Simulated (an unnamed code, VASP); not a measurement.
# Na: VASP beside the unnamed code

Contents of INCAR:

```
SYSTEM = Na
  PREC = Accurate
  ENCUT = 520
  EDIFF = 1E-7
  ISMEAR = 0
  SIGMA = 0.15
  LREAL = .FALSE.
  LASPH = .TRUE.
  NELM = 60
  ALGO = Fast
  ISIF = 2
  LWAVE = .FALSE.
  LCHARG = .FALSE.
  NBANDS = 14
```

KPOINTS

```
Automatic mesh
0
G
  15 15 8
  0 0 0
```

POSCAR

```
Na
1.0
    3.7176600610      0.0000000000      0.0000000000
   -1.8588300305      3.2195880554      0.0000000000
    0.0000000000      0.0000000000      5.8981745703
Na
2
Direct
    0.1400154968      0.6666666667      0.2500000000
    0.8599845032      0.3333333333      0.7500000000
```

Input for the unnamed code:

```yaml
crystal:
  lattice:
    - [3.717660061, 0.0, 0.0]
    - [-1.8588300305, 3.2195880554, 0.0]
    - [0.0, 0.0, 5.8981745703]
  atoms:
    - { symbol: Na, position: [0.1400154968, 0.6666666667, 0.25] }
    - { symbol: Na, position: [0.8599845032, 0.3333333333, 0.75] }
basis:
  ecutwfc: 520.0
kpoints:
  mp_grid: { grid: [15, 15, 8] }
hamiltonian:
  xc: lda
  pseudopotentials: { kind: paw }
scf:
  occupations: { method: gaussian, width: 0.15 }
output:
  forces: true
  stress: true
  eigenvalues: true
```

Change from the starting cell: mode 4 frozen in at -0.700 Å, equal normal strain along x and y +0.0267.

Alike in both runs: task single point; functional LDA; k mesh 15 × 15 × 8; occupations gaussian, width 0.15 eV; no spin polarisation.

```csv
,VASP,unnamed code
version,VASP 6.6.1,unnamed code
potentials or method,"VASP PAW LDA potentials, release 64 (Na_pv)","scalar-relativistic, plane waves, PAW"
plane-wave cutoff (eV),520,520
valence electrons in the cell,14,18
```

```tsv
	VASP	unnamed code	unnamed code less VASP
gap on the k mesh at the Fermi level (eV)	none	none	-
pressure (GPa)	-0.3	-0.3	+0.01
traceless stress, the component that is largest in VASP (GPa)	1.24	1.24	-0.001
rms of the force components (eV/Å)	0.100	0.100	-0.0001
```

LDA's correlation is that of Perdew and Zunger in VASP and of Perdew and Wang (1992) in the unnamed code. Atom by atom the forces differ by 0.000 eV/Å (rms over components). A gap of «none» marks a metal or a gap that the smearing closes. VASP's potentials hold 14 valence electrons a cell and the unnamed code's 18, so a difference there can come from the potentials and not from the codes.

Cost of the runs:

|  | VASP | unnamed code |
| --- | --- | --- |
| wall time | not given | 49 s |
| run on | 1 core | 1 thread |
| processor | Intel Xeon 8259CL | Arm Neoverse N1 |
| launch command | `mpirun -np 1 vasp_std > vasp.out` | `dft run input.yaml --threads 1 --pin off --max-ram 2048MiB --backend cpu --events-out ev --progress --plain --runs-dir out` |

Each time is that of a single run on a host shared with other jobs, which can slow it. A run may also have computed things that aren't shown. The unnamed code was a development build. These times show the scale of the cost.
